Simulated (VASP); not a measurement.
# BRu4 (Pm-3m) in VASP: relaxation of cell and atoms with PBE

Aim: the relaxation of cell and atoms of BRu4 with PBE.

Everything below comes from runs of VASP 6.6.1. Logs are shortened: lines on timing, memory, paths and dates and some standing lists are left out, and cuts for length are marked.

## Step 1: The cell of the first run

It takes space group Pm-3m (No. 221, cubic). Conventional cell: a = 4.016 Å, b = 4.016 Å, c = 4.016 Å, α = 90.00°, β = 90.00°, γ = 90.00°. B (site symmetry m-3m) has 6 Ru at 2.01 Å within 2.7 Å. Within 3.7 Å of Ru (site symmetry m-3m) lie 12 Ru at 2.84 Å and 8 B at 3.48 Å. Within 2.7 Å of Ru (site symmetry 4/mmm) lie 2 B at 2.01 Å.

The cell was generated, and may not be a known phase.

## Step 2: Relaxation of cell and atoms, PBE

INCAR reads:

```
  PREC = Accurate
  ENCUT = 500
  EDIFF = 1E-7
  ISMEAR = 0
  SIGMA = 0.2
  LREAL = False
  LASPH = True
  NELM = 120
  ALGO = Normal
  ISIF = 3
  LWAVE = False
  LCHARG = False
  GGA = PE
  IBRION = 2
  NSW = 36
  EDIFFG = -0.08
  GGA_COMPAT = False
  NELMIN = 4
```

KPOINTS reads:

```
Automatic mesh
0
Gamma
  4 4 4
```

POSCAR reads:

```
BRu4
1.0
    4.0160426200      0.0000000000      0.0000000000
    0.0000000000      4.0160426200      0.0000000000
    0.0000000000      0.0000000000      4.0160426200
B Ru
1 4
Direct
    0.5000000000      0.5000000000      0.5000000000
    0.0000000000      0.0000000000      0.0000000000
    0.0000000000      0.5000000000      0.5000000000
    0.5000000000      0.0000000000      0.5000000000
    0.5000000000      0.5000000000      0.0000000000
```

Potentials or basis: VASP PAW PBE potentials, release 64 (B, Ru_pv).

Run with:

```
$ cat potpaw_PBE.64/B/POTCAR potpaw_PBE.64/Ru_pv/POTCAR > POTCAR
$ mpirun -np 1 vasp_std > vasp.out
```

OUTCAR:

```text
PREC = Accurate
   ENCUT = 500
   EDIFF = 1E-7
   ISMEAR = 0
   LREAL = False
   LASPH = True
   NELM = 120
   ISIF = 3
   GGA = PE
   IBRION = 2
   NSW = 36
   EDIFFG = -0.08
   NELMIN = 4

 ion  position               nearest neighbor table
   1  0.500  0.500  0.500-   3 2.01   4 2.01   5 2.01   5 2.01   4 2.01   3 2.01
   2  0.000  0.000  0.000-   3 2.84   4 2.84   5 2.84   3 2.84   4 2.84   3 2.84   5 2.84   3 2.84
                             4 2.84   5 2.84   4 2.84   5 2.84
   3  0.000  0.500  0.500-   1 2.01   1 2.01   4 2.84   5 2.84   2 2.84   5 2.84   2 2.84   4 2.84
                             2 2.84   2 2.84   4 2.84   5 2.84   5 2.84   4 2.84
   4  0.500  0.000  0.500-   1 2.01   1 2.01   3 2.84   5 2.84   2 2.84   5 2.84   2 2.84   3 2.84
                             5 2.84   5 2.84   2 2.84   3 2.84   2 2.84   3 2.84
   5  0.500  0.500  0.000-   1 2.01   1 2.01   3 2.84   4 2.84   2 2.84   3 2.84   4 2.84   2 2.84
                             4 2.84   4 2.84   2 2.84   3 2.84   3 2.84   2 2.84

  LATTYP: Found a simple cubic cell.
 ALAT       =     4.0160426200

  Lattice vectors:

 A1 = (   4.0160426200,   0.0000000000,   0.0000000000)
 A2 = (   0.0000000000,   4.0160426200,   0.0000000000)
 A3 = (   0.0000000000,   0.0000000000,   4.0160426200)

Analysis of symmetry for initial positions (statically):
=====================================================================
 Subroutine PRICEL returns:
 Original cell was already a primitive cell.

 Routine SETGRP: Setting up the symmetry group for a
 simple cubic supercell.

 Subroutine GETGRP returns: Found 48 space group operations
 (whereof 48 operations were pure point group operations)
 out of a pool of 48 trial point group operations.

The static configuration has the point symmetry O_h .

Analysis of symmetry for dynamics (positions and initial velocities):
=====================================================================
 Subroutine PRICEL returns:
 Original cell was already a primitive cell.

 Routine SETGRP: Setting up the symmetry group for a
 simple cubic supercell.

 Subroutine GETGRP returns: Found 48 space group operations
 (whereof 48 operations were pure point group operations)
 out of a pool of 48 trial point group operations.

The dynamic configuration has the point symmetry O_h .

 Subroutine INISYM returns: Found 48 space group operations
 (whereof 48 operations are pure point group operations),
 and found     1 'primitive' translations

[... 76 lines left out ...]
   PREC   = accura    normal or accurate (medium, high low for compatibility)
   ISTART =      0    job   : 0-new  1-cont  2-samecut
   ICHARG =      2    charge: 1-file 2-atom 10-const
   ISPIN  =      1    spin polarized calculation?
   LNONCOLLINEAR =      F non collinear calculations
   LSORBIT =      F    spin-orbit coupling
   LASPH  =      T    aspherical Exc in radial PAW
   ENCUT  =  500.0 eV  36.75 Ry    6.06 a.u.   7.32  7.32  7.32*2*pi/ulx,y,z
   NELM   =    120;   NELMIN=  4; NELMDL= -5     # of ELM steps
   EDIFF  = 0.1E-06   stopping-criterion for ELM
   LREAL  =      F    real-space projection
   EDIFFG = -.8E-01   stopping-criterion for IOM
   NSW    =     36    number of steps for IOM
   IBRION =      2    ionic relax: 0-MD 1-quasi-New 2-CG
   NFREE  =      1    steps in history (QN), initial steepest desc. (CG)
   ISIF   =      3    stress and relaxation
   ISYM   =      2    0-nonsym 1-usesym 2-fastsym
   POTIM  = 0.5000    time-step for ionic-motion
   TEBEG  =    0.0;   TEEND  =   0.0 temperature during run
   PSTRESS=    0.0 pullay stress
   NELECT =      59.0000    total number of electrons
   NUPDOWN=      -1.0000    fix difference up-down
   EMIN   =  10.00;   EMAX   =-10.00  energy-range for DOS
   EFERMI =   0.00;   METHOD = LEGACY
   ISMEAR =     0;   SIGMA  =   0.20  broadening in eV -4-tet -1-fermi 0-gaus
   EFERMI_NEDOS =   21; number of points for ismear=-14 and -15
   IALGO  =     38    algorithm
   IMIX   =      4    mixing-type and parameters
     AMIX     =   0.40;   BMIX     =  1.00
     AMIX_MAG =   1.60;   BMIX_MAG =  1.00
  volume/ion in A,a.u.               =      12.95        87.42
  Fermi-wavevector in a.u.,A,eV,Ry     =   1.586940  2.998882 34.264623  2.518379
  Thomas-Fermi vector in A             =   2.686174
   LORBIT       =      0    0 simple, 1 ext, 2 COOP (PROOUT), +10 PAW based schemes
   GGA     = PE    functional components
   LHFCALC =     F    Hartree Fock is set to
   AEXX    =    0.0000 exact exchange contribution
   IVDW    =     0    specifies the selected vdW correction
   LEPSILON=     F    determine dielectric tensor
   LRPA    =     F    only Hartree local field effects (RPA)
 conjugate gradient relaxation of ions
 non-spin polarized calculation
 Gauss-broadening in eV      SIGMA  =   0.20
  energy-cutoff  :      500.00
  volume of cell :       64.77
 maximum number of plane-waves:      1671
 NGX is ok and might be reduce to    30

--------------------------------------- Ionic step        1  -------------------------------------------

 number of electron      59.0000029 magnetization

 Free energy of the ion-electron system (eV)
  ---------------------------------------------------
  ext. energy  EPLUGINS =         0.00000000
  ---------------------------------------------------
  free energy    TOTEN  =       -42.22447496 eV

  energy without entropy =      -42.07220463  energy(sigma->0) =      -42.14833980

------------------------ aborting loop because EDIFF is reached ----------------------------------------

  FORCE on cell =-STRESS in cart. coord.  units (eV):
  Direction    XX          YY          ZZ          XY          YZ          ZX
  --------------------------------------------------------------------------------------
  -------------------------------------------------------------------------------------
  Total        0.8066919      0.8066919      0.8066919     -0.0000000     -0.0000000      0.0000000
  in kB       19.9536951     19.9536951     19.9536951     -0.0000000     -0.0000000      0.0000000
  external PRESSURE =      19.9536951 kB  Pullay stress =       0.0000000 kB
[... 65 lines left out ...]
--------------------------------------- Ionic step        3  -------------------------------------------

 number of electron      59.0000041 magnetization

 Free energy of the ion-electron system (eV)
  ---------------------------------------------------
  ext. energy  EPLUGINS =         0.00000000
  ---------------------------------------------------
  free energy    TOTEN  =       -42.22740716 eV

  energy without entropy =      -42.07420236  energy(sigma->0) =      -42.15080476

 E-fermi :  11.1514     XC(G=0): -13.4399

 val. band max:       11.1188448730   @ k =   0.5000   0.2500   0.2500
 cond. band min:      11.1850040472   @ k =   0.5000   0.2500   0.2500
 fundamental gap:      0.0661591742
 Fermi energy:        11.1514248073

 k-point     1 :       0.0000    0.0000    0.0000
  band No.  band energies     occupation
      1     -32.3416      2.00000
      2     -32.3416      2.00000
      3     -32.3416      2.00000
      4     -31.8646      2.00000
      5     -31.8646      2.00000
      6     -31.8646      2.00000
[... 401 lines left out ...]
  FREE ENERGIE OF THE ION-ELECTRON SYSTEM (eV)
  ---------------------------------------------------
  free  energy   TOTEN  =       -42.2274071560 eV

  energy  without entropy=      -42.0742023618  energy(sigma->0) =      -42.15080476

 reached required accuracy - stopping structural energy minimisation
```

OSZICAR:

```text
N       E                     dE             d eps       ncg     rms          rms(c)
DAV:   1     0.683166776593E+03    0.68317E+03   -0.34469E+04   700   0.175E+03
DAV:   2    -0.201970844374E+02   -0.70336E+03   -0.69123E+03   735   0.549E+02
DAV:   3    -0.473438963553E+02   -0.27147E+02   -0.25964E+02   835   0.105E+02
[... 31 lines left out ...]
DAV:   6    -0.422273535713E+02   -0.22508E-03   -0.58128E-04   820   0.151E-01    0.773E-02
DAV:   7    -0.422274100676E+02   -0.56496E-04   -0.13014E-04   785   0.835E-02    0.205E-02
DAV:   8    -0.422274084307E+02    0.16369E-05   -0.11193E-05   886   0.251E-02    0.798E-03
DAV:   9    -0.422274071464E+02    0.12843E-05   -0.84380E-07   754   0.685E-03    0.149E-03
DAV:  10    -0.422274071560E+02   -0.95279E-08   -0.86039E-08   385   0.190E-03
   3 F= -.42227407E+02 E0= -.42150805E+02  d E =-.293219E-02
```

Run time: 68 s. Hardware: 1 thread of Intel Xeon (Emerald Rapids), shared host; peak memory 0.17 GiB.

What came out:

| Quantity | Value |
| --- | --- |
| Free energy | -42.2274 eV |
| Relaxed volume | 13.05 Å³/atom |
| Relaxed cell | a = 4.026 Å, b = 4.026 Å, c = 4.026 Å, α = 90.00°, β = 90.00°, γ = 90.00° |
| Space group after relaxing (to 0.1 Å) | Pm-3m (No. 221) |
| Energy gained by relaxing | 0.6 meV/atom |
| Ionic steps | 3 |
| Pressure after relaxing | 0.0 GPa |
| Band gap on the k mesh | zero (an odd number of electrons rules out a gap without spin polarisation) |

The path:
| step | energy change (eV) | largest force (eV/Å) | pressure (GPa) | volume (Å³) |
| --- | --- | --- | --- | --- |
| 1 | 0.0000 | 0.0000 | 2.00 | 64.77 |
| 2 | 0.0104 | 0.0000 | -4.03 | 66.30 |
| 3 | -0.0029 | 0.0000 | 0.00 | 65.26 |

Final structure:
```cif
data_structure
_symmetry_space_group_name_H-M 'P 1'
_symmetry_Int_Tables_number 1
_cell_length_a 4.0260
_cell_length_b 4.0260
_cell_length_c 4.0260
_cell_angle_alpha 90.000
_cell_angle_beta 90.000
_cell_angle_gamma 90.000
_cell_volume 65.26
loop_
_atom_site_label
_atom_site_type_symbol
_atom_site_fract_x
_atom_site_fract_y
_atom_site_fract_z
_atom_site_occupancy
B1 B 0.50000 0.50000 0.50000 1
Ru1 Ru 0.00000 0.00000 0.00000 1
Ru2 Ru 0.00000 0.50000 0.50000 1
Ru3 Ru 0.50000 0.00000 0.50000 1
Ru4 Ru 0.50000 0.50000 0.00000 1
```

Levels at points of the mesh, in eV from the Fermi level:
| k point | band 27 | band 28 | band 29 | band 30 | band 31 | band 32 |
| --- | --- | --- | --- | --- | --- | --- |
| (0.00, 0.00, 0.00) | -0.97 | 0.55 | 0.55 | 0.88 | 1.00 | 1.00 |
| (0.50, 0.00, 0.00) | -1.14 | -1.14 | -1.10 | -0.91 | -0.48 | 0.23 |
| (0.50, 0.50, 0.00) | -1.35 | -1.15 | -0.98 | -0.73 | -0.73 | -0.58 |
| (0.50, 0.50, 0.50) | 0.41 | 0.41 | 0.43 | 0.43 | 0.43 | 0.72 |

Caveat: the k points lie up to 0.39 Å⁻¹ apart in the final cell, too coarse for converged energies and pressures of a metal.

The gap in the log of VASP goes by the Fermi energy; the results here count the filled bands.